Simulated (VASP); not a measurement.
Wanted: the native input for a VASP 6.6.1 run.

```
Task                   : single point
Functional             : LDA
Potentials or basis    : VASP PAW LDA potentials, release 64 (Ge_d, Br)
Cutoff                 : 500 eV
k mesh                 : 5 × 5 × 3
Occupations            : fermi-dirac, width 0.02 eV
Spin                   : no spin polarisation
Dipole correction      : no
Further INCAR settings : ALGO = Normal; EDIFF = 1e-06; NBANDS = 21
```

The structure of GeBr2 lies in POSCAR:

```
GeBr2
1.0
    3.9191455769      0.0000000000      0.0000000000
   -1.9595727884      3.3940796307      0.0000000000
    0.0000000000      0.0000000000      6.1043111787
Ge Br
1 2
Direct
    0.0000000000      0.0000000000      0.0000000000
    0.3333333333      0.6666666667      0.2617156066
    0.6666666667      0.3333333333      0.7382843934
```

The input as run:

INCAR

```
PREC     = Accurate       # precision mode
ENCUT    = 500            # plane-wave cutoff, eV
EDIFF    = 1E-6           # SCF threshold, eV
ISMEAR   = -1             # smearing method
SIGMA    = 0.02           # smearing width, eV
LREAL    = F              # projectors in reciprocal space
LASPH    = T              # aspherical terms in the spheres
NELM     = 120            # most SCF steps
ALGO     = Normal         # electronic algorithm
ISIF     = 2              # what is computed and relaxed
LWAVE    = F              # write WAVECAR
LCHARG   = F              # write CHGCAR
NBANDS   = 21             # bands
GGA_COMPAT= F
```

KPOINTS

```
Automatic mesh
0
Gamma
  5 5 3
```

Potentials or basis: VASP PAW LDA potentials, release 64 (Ge_d, Br).

Run with:

```console
$ cat potpaw_LDA.64/Ge_d/POTCAR potpaw_LDA.64/Br/POTCAR > POTCAR
$ mpirun -np 1 vasp_std > vasp.out
```

It gave:

```json
{
  "Pressure": "0.1 GPa",
  "Largest force": "0.020 eV/Å",
  "Band gap on the k mesh": "2.04 eV (least direct gap 2.16 eV)"
}
```

Run time: 13 s on 1 thread of Intel Xeon 8259CL (shared host), peak memory 0.17 GiB.
